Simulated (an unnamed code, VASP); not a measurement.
**Hf3SnS8 in VASP and in the unnamed code**

```xyz
12
Lattice="3.6807 2.1251 6.1062 -3.6807 2.1251 6.1062 0.0000 -4.2502 6.1062" Properties=species:S:1:pos:R:3 pbc="T T T"
Hf    0.0000    2.1251    6.1062
Hf    1.8404   -1.0625    6.1062
Hf   -1.8404   -1.0625    6.1062
Sn    0.0000    0.0000    9.1593
S     0.0000    2.0771   10.7381
S     0.0000    0.0000   13.6461
S     1.7988   -1.0385   10.7381
S    -1.7988   -1.0385   10.7381
S     0.0000   -2.0771    7.5804
S     0.0000    0.0000    4.6724
S    -1.7988    1.0385    7.5804
S     1.7988    1.0385    7.5804
```

Alike in both runs: functional PBE; k mesh 6 × 6 × 6; occupations gaussian, width 0.1 eV; no spin polarisation.

The unnamed code relaxed the structure, and its values are those at the end. VASP's run is a single point on that final structure, the one shown.

|  | VASP | unnamed code |
| --- | --- | --- |
| version | VASP 6.6.1 | unnamed code |
| potentials or method | VASP PAW PBE potentials, release 64 (Hf_pv, Sn_d, S) | scalar-relativistic, plane waves, PAW |
| plane-wave cutoff (eV) | 520 | 420 |
| valence electrons in the cell | 92 | 140 |

```tsv
	VASP	unnamed code	unnamed code less VASP
gap on the k mesh at the Fermi level (eV)	none	none	-
pressure (GPa)	-0.4	0.0	+0.45
rms of the force components (eV/Å)	0.027	0.001	-0.0256
```

A gap of «none» marks a metal or a gap that the smearing closes. VASP's potentials hold 92 valence electrons a cell and the unnamed code's 140, so a difference there can come from the potentials and not from the codes.

Spin-orbit coupling is off throughout.

How long it took:

|  | VASP | unnamed code |
| --- | --- | --- |
| wall time | not given | 9.6 min |
| run on | 1 core | 1 thread |
| processor | Intel Xeon Platinum 8259CL (Skylake/Cascade Lake) | Intel Xeon at 2.5 GHz (Skylake/Cascade Lake) |
| launch command | `mpirun -np 1 vasp_std > vasp.out` | `dft run input.yaml --threads 1 --pin off --max-ram 2560MiB --backend cpu --events-out ev --progress --plain --runs-dir out` |

Each run was timed once on a shared host, so it is rough. The unnamed code's time covers its whole relaxation, of 5 steps. The unnamed code was a development build. These times show the scale of the cost.
